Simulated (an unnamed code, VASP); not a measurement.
**Two plane-wave programs on CaO**

```
CELL_PARAMETERS angstrom
1.84214 1.06356 6.02486
-1.84214 1.06356 6.02486
0.00000 -2.12712 6.02486
ATOMIC_POSITIONS crystal
Ca 0.99993 0.99993 0.99993
Ca 0.49993 0.49993 0.49993
O 0.37507 0.37507 0.37507
O 0.87507 0.87507 0.87507
```

Alike in both runs: functional r2SCAN; k mesh 6 × 6 × 6; occupations gaussian, width 0.02 eV; no spin polarisation.

The unnamed code relaxed the structure, and its values are those at the end. VASP's run is a single point on that final structure, the one shown.

|  | VASP | unnamed code |
| --- | --- | --- |
| version | VASP 6.6.1 | unnamed code |
| potentials or method | VASP PAW PBE potentials, release 64 (Ca_sv, O) | scalar-relativistic, plane waves, PAW |
| plane-wave cutoff (eV) | 520 | 500 |
| valence electrons in the cell | 32 | 32 |

|  | VASP | unnamed code | unnamed code less VASP |
| --- | --- | --- | --- |
| gap on the k mesh at the Fermi level (eV) | 3.74 | 3.76 | +0.025 |
| least direct gap on the mesh (eV) | 4.09 | 4.11 | +0.019 |
| pressure (GPa) | 0.9 | 0.0 | -0.93 |
| rms of the force components (eV/Å) | 0.003 | 0.004 | +0.0003 |

VASP's potentials were made for PBE, not for r2SCAN. The unnamed code's warnings: structure snapped to symmetry.

How long it took:

|  | unnamed code | VASP |
| --- | --- | --- |
| wall time | 96 s | not given |
| run on | 1 thread | 1 core |
| processor | Intel Xeon at 2.5 GHz (Skylake/Cascade Lake) | AMD EPYC 9R45 (Zen 5) |
| launch command | `dft run input.yaml --threads 1 --pin off --max-ram 2560MiB --backend cpu --events-out ev --progress --plain --runs-dir out` | `mpirun -np 1 vasp_std > vasp.out` |

Each run was timed once on a host shared with other jobs, which can slow it. The unnamed code's time covers its whole relaxation, of 4 steps. The unnamed code was a development build.
